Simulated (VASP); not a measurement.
# PbO (CsCl type) (Pm-3m) in VASP: further runs

PbO (CsCl type) is run at these levels: PBE; tasks: relaxation of cell and atoms, single point.

Everything below comes from runs of VASP 6.6.1. Logs are shortened: lines on timing, memory, paths and dates and some standing lists are left out, and cuts for length are marked.

### 1 The cell of the first run

The structure is cubic, space group Pm-3m (No. 221). The conventional cell has a = 3.271 Å, b = 3.271 Å, c = 3.271 Å, α = 90.00°, β = 90.00°, γ = 90.00°. Within 3.7 Å of Pb (site symmetry m-3m) lie 8 O at 2.83 Å and 6 Pb at 3.27 Å. O (site symmetry m-3m) has 8 Pb at 2.83 Å and 6 O at 3.27 Å within 3.7 Å.

### 2 Relaxation of cell and atoms, PBE

INCAR

```
ALGO = Normal
EDIFF = 1E-7
EDIFFG = -0.005
ENCUT = 600
GGA = PE
GGA_COMPAT = False
IBRION = 2
ISIF = 3
ISMEAR = -1
LASPH = True
LCHARG = False
LREAL = False
LWAVE = False
NELM = 120
NELMIN = 4
NSW = 60
PREC = Accurate
SIGMA = 0.05
```

KPOINTS

```
k-points
0
Gamma
  13 13 13
```

POSCAR

```
PbO
1.0
    3.2713116536      0.0000000000      0.0000000000
    0.0000000000      3.2713116536      0.0000000000
    0.0000000000      0.0000000000      3.2713116536
Pb O
1 1
Direct
    0.0000000000      0.0000000000      0.0000000000
    0.5000000000      0.5000000000      0.5000000000
```

Potentials or basis: VASP PAW PBE potentials, release 64 (Pb_d, O).

Started as:

```console
cat potpaw_PBE.64/Pb_d/POTCAR potpaw_PBE.64/O/POTCAR > POTCAR
mpirun -np 1 vasp_std > vasp.out
```

OUTCAR:

```text
EDIFF = 1E-7
   EDIFFG = -0.005
   ENCUT = 600
   GGA = PE
   IBRION = 2
   ISIF = 3
   ISMEAR = -1
   LASPH = True
   LREAL = False
   NELM = 120
   NELMIN = 4
   NSW = 60
   PREC = Accurate

 ion  position               nearest neighbor table
   1  0.000  0.000  0.000-   2 2.83   2 2.83   2 2.83   2 2.83   2 2.83   2 2.83   2 2.83   2 2.83

   2  0.500  0.500  0.500-   1 2.83   1 2.83   1 2.83   1 2.83   1 2.83   1 2.83   1 2.83   1 2.83

  LATTYP: Found a simple cubic cell.
 ALAT       =     3.2713116536

  Lattice vectors:

 A1 = (   3.2713116536,   0.0000000000,   0.0000000000)
 A2 = (   0.0000000000,   3.2713116536,   0.0000000000)
 A3 = (   0.0000000000,   0.0000000000,   3.2713116536)

Analysis of symmetry for initial positions (statically):
=====================================================================
 Subroutine PRICEL returns:
 Original cell was already a primitive cell.

 Routine SETGRP: Setting up the symmetry group for a
 simple cubic supercell.

 Subroutine GETGRP returns: Found 48 space group operations
 (whereof 48 operations were pure point group operations)
 out of a pool of 48 trial point group operations.

The static configuration has the point symmetry O_h .

Analysis of symmetry for dynamics (positions and initial velocities):
=====================================================================
 Subroutine PRICEL returns:
 Original cell was already a primitive cell.

 Routine SETGRP: Setting up the symmetry group for a
 simple cubic supercell.

 Subroutine GETGRP returns: Found 48 space group operations
 (whereof 48 operations were pure point group operations)
 out of a pool of 48 trial point group operations.

The dynamic configuration has the point symmetry O_h .

 Subroutine INISYM returns: Found 48 space group operations
 (whereof 48 operations are pure point group operations),
 and found     1 'primitive' translations

----------------------------------------------------------------------------------------

                                     Primitive cell

  volume of cell :      35.0079

  direct lattice vectors                    reciprocal lattice vectors
     3.271311654  0.000000000  0.000000000     0.305687781  0.000000000  0.000000000
     0.000000000  3.271311654  0.000000000     0.000000000  0.305687781  0.000000000
     0.000000000  0.000000000  3.271311654     0.000000000  0.000000000  0.305687781

  length of vectors
     3.271311654  3.271311654  3.271311654     0.305687781  0.305687781  0.305687781

  position of ions in fractional coordinates (direct lattice)
     0.000000000  0.000000000  0.000000000
     0.500000000  0.500000000  0.500000000

  ion indices of the primitive-cell ions
   primitive index   ion index
                 1           1
                 2           2

----------------------------------------------------------------------------------------

 KPOINTS: k-points

Automatic generation of k-mesh.
 Grid dimensions read from file:
 generate k-points for:   13   13   13

 Generating k-lattice:

  Cartesian coordinates                     Fractional coordinates (reciprocal lattice)
     0.023514445  0.000000000  0.000000000     0.076923077  0.000000000  0.000000000
     0.000000000  0.023514445  0.000000000     0.000000000  0.076923077  0.000000000
     0.000000000  0.000000000  0.023514445     0.000000000  0.000000000  0.076923077

  Length of vectors
     0.023514445  0.023514445  0.023514445

  Shift w.r.t. Gamma in fractional coordinates (k-lattice)
     0.000000000  0.000000000  0.000000000

 Subroutine IBZKPT returns following result:
 ===========================================

 Found     84 irreducible k-points:

 Following reciprocal coordinates:
            Coordinates               Weight
  0.000000  0.000000  0.000000      1.000000
  0.076923  0.000000  0.000000      6.000000
  0.153846  0.000000  0.000000      6.000000
  0.230769  0.000000  0.000000      6.000000
  0.307692  0.000000  0.000000      6.000000
  0.384615  0.000000  0.000000      6.000000
[... 16 lines left out ...]
  0.307692  0.307692  0.000000     12.000000
  0.384615  0.307692  0.000000     24.000000
 [... further k-points ...]
   k-points           NKPTS =     84   k-points in BZ     NKDIM =     84   number of bands    NBANDS=     14
   number of dos      NEDOS =    301   number of ions     NIONS =      2
   total plane-waves  NPLWV =  21952
   dimension x,y,z NGX =    28 NGY =   28 NGZ =   28
   dimension x,y,z NGXF=    56 NGYF=   56 NGZF=   56
   ions per type =               1   1
   NGX,Y,Z   is equivalent  to a cutoff of  14.23, 14.23, 14.23 a.u.
   NGXF,Y,Z  is equivalent  to a cutoff of  28.46, 28.46, 28.46 a.u.
 SYSTEM =  unknown system
   PREC   = accura    normal or accurate (medium, high low for compatibility)
   ISTART =      0    job   : 0-new  1-cont  2-samecut
   ICHARG =      2    charge: 1-file 2-atom 10-const
   ISPIN  =      1    spin polarized calculation?
   LNONCOLLINEAR =      F non collinear calculations
   LSORBIT =      F    spin-orbit coupling
   LASPH  =      T    aspherical Exc in radial PAW
   ENCUT  =  600.0 eV  44.10 Ry    6.64 a.u.   6.53  6.53  6.53*2*pi/ulx,y,z
   NELM   =    120;   NELMIN=  4; NELMDL= -5     # of ELM steps
   EDIFF  = 0.1E-06   stopping-criterion for ELM
   LREAL  =      F    real-space projection
   EDIFFG = -.5E-02   stopping-criterion for IOM
   NSW    =     60    number of steps for IOM
   IBRION =      2    ionic relax: 0-MD 1-quasi-New 2-CG
   NFREE  =      1    steps in history (QN), initial steepest desc. (CG)
   ISIF   =      3    stress and relaxation
   ISYM   =      2    0-nonsym 1-usesym 2-fastsym
   POTIM  = 0.5000    time-step for ionic-motion
   TEBEG  =    0.0;   TEEND  =   0.0 temperature during run
   PSTRESS=    0.0 pullay stress
   NELECT =      20.0000    total number of electrons
   NUPDOWN=      -1.0000    fix difference up-down
   EMIN   =  10.00;   EMAX   =-10.00  energy-range for DOS
   EFERMI =   0.00;   METHOD = LEGACY
   ISMEAR =    -1;   SIGMA  =   0.05  broadening in eV -4-tet -1-fermi 0-gaus
   EFERMI_NEDOS =   21; number of points for ismear=-14 and -15
   IALGO  =     38    algorithm
   IMIX   =      4    mixing-type and parameters
     AMIX     =   0.40;   BMIX     =  1.00
     AMIX_MAG =   1.60;   BMIX_MAG =  1.00
  volume/ion in A,a.u.               =      17.50       118.12
  Fermi-wavevector in a.u.,A,eV,Ry     =   1.358406  2.567015 25.106378  1.845267
  Thomas-Fermi vector in A             =   2.485242
   LORBIT       =      0    0 simple, 1 ext, 2 COOP (PROOUT), +10 PAW based schemes
   GGA     = PE    functional components
   LHFCALC =     F    Hartree Fock is set to
   AEXX    =    0.0000 exact exchange contribution
   IVDW    =     0    specifies the selected vdW correction
   LEPSILON=     F    determine dielectric tensor
   LRPA    =     F    only Hartree local field effects (RPA)
 conjugate gradient relaxation of ions
 non-spin polarized calculation
  energy-cutoff  :      600.00
  volume of cell :       35.01
 maximum number of plane-waves:      1193
 NGX is ok and might be reduce to    28

--------------------------------------- Ionic step        1  -------------------------------------------

 number of electron      20.0000001 magnetization

 Free energy of the ion-electron system (eV)
  ---------------------------------------------------
  ext. energy  EPLUGINS =         0.00000000
  ---------------------------------------------------
  free energy    TOTEN  =        -9.73118435 eV

  energy without entropy =       -9.73108010  energy(sigma->0) =       -9.73113223

------------------------ aborting loop because EDIFF is reached ----------------------------------------

  FORCE on cell =-STRESS in cart. coord.  units (eV):
  Direction    XX          YY          ZZ          XY          YZ          ZX
  --------------------------------------------------------------------------------------
  -------------------------------------------------------------------------------------
  Total       -0.9615324     -0.9615324     -0.9615324      0.0000000      0.0000000     -0.0000000
  in kB      -44.0056806    -44.0056806    -44.0056806      0.0000000      0.0000000     -0.0000000
  external PRESSURE =     -44.0056806 kB  Pullay stress =       0.0000000 kB

 VOLUME and BASIS-vectors are now :
 -----------------------------------------------------------------------------
  energy-cutoff  :      600.00
  volume of cell :       35.01
      direct lattice vectors                 reciprocal lattice vectors
     3.271311654  0.000000000  0.000000000     0.305687781  0.000000000  0.000000000
     0.000000000  3.271311654  0.000000000     0.000000000  0.305687781  0.000000000
     0.000000000  0.000000000  3.271311654     0.000000000  0.000000000  0.305687781
[... 37 lines left out ...]
 POSITION                                       TOTAL-FORCE (eV/Angst)
 -----------------------------------------------------------------------------------
      0.00000      0.00000      0.00000         0.000000     -0.000000      0.000000
      1.59772      1.59772      1.59772        -0.000000      0.000000      0.000000
 -----------------------------------------------------------------------------------
    total drift:                               -0.000000      0.000000      0.000000

  FREE ENERGIE OF THE ION-ELECTRON SYSTEM (eV)
  ---------------------------------------------------
  free  energy   TOTEN  =        -9.7548496631 eV

  energy  without entropy=       -9.7547866687  energy(sigma->0) =       -9.75481817

--------------------------------------- Ionic step        3  -------------------------------------------

 number of electron      19.9999999 magnetization

 Free energy of the ion-electron system (eV)
  ---------------------------------------------------
  ext. energy  EPLUGINS =         0.00000000
  ---------------------------------------------------
  free energy    TOTEN  =        -9.75760381 eV

  energy without entropy =       -9.75753307  energy(sigma->0) =       -9.75756844

 E-fermi :   7.0949     XC(G=0): -11.1502

 val. band max:        6.8002337932   @ k =   0.4615   0.0769   0.0769
 cond. band min:       7.3402989786   @ k =   0.4615   0.0000   0.0000
 fundamental gap:      0.5400651853
 Fermi energy:         7.0949463633

 k-point     1 :       0.0000    0.0000    0.0000
  band No.  band energies     occupation
      1     -10.2139      2.00000
      2      -9.9903      2.00000
      3      -9.9903      2.00000
      4      -9.3463      2.00000
      5      -9.3463      2.00000
      6      -9.3463      2.00000
      7      -1.5156      2.00000
      8       5.1585      2.00000
      9       5.1585      2.00000
     10       5.1585      2.00000
     11      15.2465      0.00000
     12      15.2465      0.00000
     13      15.2465      0.00000
     14      16.4982      0.00000

 k-point     2 :       0.0769    0.0000    0.0000
  band No.  band energies     occupation
      1     -10.1792      2.00000
      2      -9.9885      2.00000
      3      -9.9649      2.00000
      4      -9.3564      2.00000
      5      -9.3564      2.00000
      6      -9.3454      2.00000
      7      -1.5506      2.00000
      8       5.1604      2.00000
      9       5.1995      2.00000
     10       5.1995      2.00000
[... 362 lines left out ...]
 k-point    24 :       0.3846    0.3077    0.0000
  band No.  band energies     occupation
      1     -10.2074      2.00000
      2      -9.8074      2.00000
      3      -9.4778      2.00000
      4      -9.4405      2.00000
      5      -9.4047      2.00000
      6      -8.7110      2.00000
      7      -0.9837      2.00000
      8       3.1325      2.00000
      9       5.3915      2.00000
     10       5.9050      2.00000
     11       9.6182      0.00000
     12      11.2941      0.00000
     13      15.9411      0.00000
     14      17.9572      0.00000

 [... further k-points ...]

------------------------ aborting loop because EDIFF is reached ----------------------------------------

  FORCE on cell =-STRESS in cart. coord.  units (eV):
  Direction    XX          YY          ZZ          XY          YZ          ZX
  --------------------------------------------------------------------------------------
  -------------------------------------------------------------------------------------
  Total        0.0010609      0.0010609      0.0010609     -0.0000000     -0.0000000      0.0000000
  in kB        0.0512311      0.0512311      0.0512311     -0.0000000     -0.0000000      0.0000000
  external PRESSURE =       0.0512311 kB  Pullay stress =       0.0000000 kB

 VOLUME and BASIS-vectors are now :
 -----------------------------------------------------------------------------
  energy-cutoff  :      600.00
  volume of cell :       33.18
      direct lattice vectors                 reciprocal lattice vectors
     3.213298735  0.000000000 -0.000000000     0.311206670  0.000000000  0.000000000
     0.000000000  3.213298735 -0.000000000    -0.000000000  0.311206670 -0.000000000
    -0.000000000  0.000000000  3.213298735     0.000000000  0.000000000  0.311206670

 POSITION                                       TOTAL-FORCE (eV/Angst)
 -----------------------------------------------------------------------------------
      0.00000      0.00000      0.00000         0.000000     -0.000000      0.000000
      1.60665      1.60665      1.60665        -0.000000      0.000000      0.000000
 -----------------------------------------------------------------------------------
    total drift:                               -0.000000      0.000000      0.000000

  FREE ENERGIE OF THE ION-ELECTRON SYSTEM (eV)
  ---------------------------------------------------
  free  energy   TOTEN  =        -9.7576038149 eV

  energy  without entropy=       -9.7575330721  energy(sigma->0) =       -9.75756844

 reached required accuracy - stopping structural energy minimisation
```

Wall time 3.6 min (1 thread of Intel Xeon (Emerald Rapids), shared host); peak memory 0.2 GiB.

Results:

| Quantity | Value |
| --- | --- |
| Free energy | -9.7576 eV |
| Relaxed volume | 16.59 Å³/atom |
| Relaxed cell | a = 3.213 Å, b = 3.213 Å, c = 3.213 Å, α = 90.00°, β = 90.00°, γ = 90.00° |
| Space group after relaxing (to 0.1 Å) | Pm-3m (No. 221) |
| Energy gained by relaxing | 13.2 meV/atom |
| Ionic steps | 3 |
| Pressure after relaxing | 0.0 GPa |
| Band gap on the k mesh | 0.54 eV (least direct gap 0.62 eV) |

Step by step:
| step | energy change (eV) | largest force (eV/Å) | pressure (GPa) | volume (Å³) |
| --- | --- | --- | --- | --- |
| 1 | 0.0000 | 0.0000 | -4.40 | 35.01 |
| 2 | -0.0237 | 0.0000 | 1.63 | 32.63 |
| 3 | -0.0264 | 0.0000 | 0.01 | 33.18 |

Final structure:
```xyz
2
Lattice="3.2133 0.0000 0.0000 0.0000 3.2133 0.0000 0.0000 0.0000 3.2133" Properties=species:S:1:pos:R:3 pbc="T T T"
Pb    0.0000    0.0000    0.0000
O     1.6066    1.6066    1.6066
```

Caveat: spin-orbit coupling is left out, which moves the levels of the heavy elements; an odd mesh through Γ misses points on the zone boundary, where band edges can lie.

### 3 Single point, PBE

This run uses another cell than the first one, of 16.61 Å³/atom.

INCAR

```
SYSTEM = PbO
PREC = Accurate ; ENCUT = 600
EDIFF = 1E-6 ; ISMEAR = -1
SIGMA = 0.05 ; LREAL = .FALSE.
LASPH = .TRUE. ; NELM = 120
ALGO = Normal ; ISIF = 2
LWAVE = .FALSE. ; LCHARG = .TRUE.
GGA = PE ; LELF = .TRUE.
LVHAR = .TRUE. ; NBANDS = 17
GGA_COMPAT = .FALSE.
```

KPOINTS

```
regular mesh
0
G
  20 20 20
  0 0 0
```

POSCAR

```
PbO
1.0
    3.2146977460      0.0000000000      0.0000000000
    0.0000000000      3.2146977460      0.0000000000
    0.0000000000      0.0000000000      3.2146977460
Pb O
1 1
Direct
    0.0000000000      0.0000000000      0.0000000000
    0.5000000000      0.5000000000      0.5000000000
```

Potentials or basis: VASP PAW PBE potentials, release 64 (Pb_d, O).

Started as:

```console
cat potpaw_PBE.64/Pb_d/POTCAR potpaw_PBE.64/O/POTCAR > POTCAR
mpirun -np 1 vasp_std > vasp.out
```

Wall time 5.8 min (1 thread of Intel Xeon 8481C, shared host); peak memory 0.31 GiB.

It converged, with:

```
Free energy            : -9.7551 eV
Pressure               : -0.2 GPa
Band gap on the k mesh : 0.02 eV
```

Levels at points of the mesh, in eV from the valence-band top:
| k point | band 6 | band 7 | band 8 | band 9 | band 10 | band 11 | band 12 | band 13 | band 14 | band 15 |
| --- | --- | --- | --- | --- | --- | --- | --- | --- | --- | --- |
| (0.00, 0.00, 0.00) | -16.36 | -8.53 | -1.85 | -1.85 | -1.85 | 8.22 | 8.22 | 8.22 | 9.48 | 9.48 |
| (0.50, 0.00, 0.00) | -16.34 | -9.15 | -1.08 | -1.08 | -0.59 | 0.12 | 7.51 | 7.51 | 10.87 | 12.91 |
| (0.50, 0.50, 0.00) | -15.39 | -6.14 | -4.55 | -4.55 | -1.07 | 3.72 | 3.72 | 9.51 | 10.27 | 15.87 |
| (0.50, 0.50, 0.50) | -15.99 | -3.70 | -2.30 | -2.30 | -2.30 | 0.60 | 0.60 | 0.60 | 12.91 | 12.91 |

Caveat: spin-orbit coupling is left out, which moves the levels of the heavy elements.
